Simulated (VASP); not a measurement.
Write the native input for VASP 6.6.1 that does the following.

| Item | Value |
| --- | --- |
| Task | single point |
| Functional | PBEsol |
| Potentials or basis | VASP PAW PBE potentials, release 64 (Ac, P) |
| Cutoff | 500 eV |
| k mesh | 8 × 8 × 8 |
| Occupations | gaussian, width 0.05 eV |
| Spin | no spin polarisation |
| Dipole correction | no |
| Further INCAR settings | ALGO = Normal; EDIFF = 1e-06; NBANDS = 15 |

The structure of AcP lies in POSCAR:

```
AcP
1.0
    0.0000000000      3.1121138070      3.1121138070
    3.1121138070      0.0000000000      3.1121138070
    3.1121138070      3.1121138070      0.0000000000
Ac P
1 1
Direct
    0.5000000000      0.5000000000      0.5000000000
    0.0000000000      0.0000000000      0.0000000000
```

The input as run:

INCAR

```
PREC = Accurate
ENCUT = 500
EDIFF = 1E-6
ISMEAR = 0
SIGMA = 0.05
LREAL = False
LASPH = True
NELM = 200
ALGO = Normal
ISIF = 2
LWAVE = False
LCHARG = False
GGA = PS
NBANDS = 15
GGA_COMPAT = False
LMAXMIX = 6
```

KPOINTS

```
regular mesh
0
Gamma
  8 8 8
```

Potentials or basis: VASP PAW PBE potentials, release 64 (Ac, P).

The run is started by

```bash
$ cat potpaw_PBE.64/Ac/POTCAR potpaw_PBE.64/P/POTCAR > POTCAR
$ mpirun -np 1 vasp_std > vasp.out
```

It gave:

* Pressure: 0.0 GPa
* Band gap on the k mesh: zero (bands 8 and 9 overlap by 0.08 eV)

Caveat: the PAW data sets were made with another functional, which shifts forces and pressure a little; spin-orbit coupling is left out, which moves the levels of the heavy elements.

It took 16 s on 1 thread of Intel(R) Xeon(R) Platinum 8488C (Sapphire Rapids), with other jobs on the host, peak memory 0.19 GiB.
